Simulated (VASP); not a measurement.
Crystal: Al3GaN4.

```
Al Ga N
1.0
     5.03769    0.00000    0.00000
     0.00000    3.12544    0.00000
    -0.00336    0.00000    5.41117
Al Ga N
3 1 4
Direct
  0.50010 0.50000 0.16728
  0.00076 0.50000 0.83496
  0.00089 0.00000 0.33158
  0.49971 0.00000 0.66616
  0.11014 0.00000 0.66630
  0.12259 0.50000 0.16717
  0.62590 0.50000 0.84128
  0.62351 0.00000 0.32526
```

| Quantity | Value |
| --- | --- |
| Program | VASP 6.6.1 |
| Task | relaxation of cell and atoms |
| Functional | LDA |
| Potentials or basis | VASP PAW LDA potentials, release 64 (Al, Ga_d, N) |
| Cutoff | 600 eV |
| k mesh | 6 × 8 × 4 |
| Occupations | gaussian, width 0.02 eV |
| Spin | no spin polarisation |

At the start: pressure -3.7 GPa; volume 10.65 Å³/atom.

Task: Where does the relaxation end?

Result: Over 7 steps the energy falls by 2.4 meV/atom and the volume is 10.46 Å³/atom (-1.8 %); space group Pm (No. 6, to 0.1 Å) before and after.

Step by step:
```csv
step,energy change (eV),largest force (eV/Å),pressure (GPa),volume (Å³)
1,0.0000,0.1839,-3.65,85.20
2,-0.0026,0.0534,3.73,82.24
3,-0.0189,0.0672,0.04,83.65
4,-0.0189,0.0651,0.12,83.62
5,-0.0192,0.0181,0.04,83.65
6,-0.0192,0.0179,0.06,83.65
7,-0.0193,0.0046,-0.09,83.69
```

Final structure:
```yaml
crystal:
  lattice:
    - [5.00799, 0.00000, -0.00003]
    - [0.00000, 3.10728, 0.00000]
    - [-0.00337, 0.00000, 5.37803]
  atoms:
    - { symbol: Al, position: [0.50026, 0.50000, 0.16734] }
    - { symbol: Al, position: [0.00089, 0.50000, 0.83480] }
    - { symbol: Al, position: [0.00102, 0.00000, 0.33169] }
    - { symbol: Ga, position: [0.49935, 0.00000, 0.66620] }
    - { symbol: N, position: [0.11136, 0.00000, 0.66632] }
    - { symbol: N, position: [0.12246, 0.50000, 0.16717] }
    - { symbol: N, position: [0.62508, 0.50000, 0.84010] }
    - { symbol: N, position: [0.62317, 0.00000, 0.32637] }
```

Run time: the LDA cell relaxation behind this (8 atoms in its input) took 5.1 min on one MPI rank of AMD EPYC 9R45 (Zen 5). Command: `mpirun -np 1 vasp_std > vasp.out`. The host was shared with other jobs.
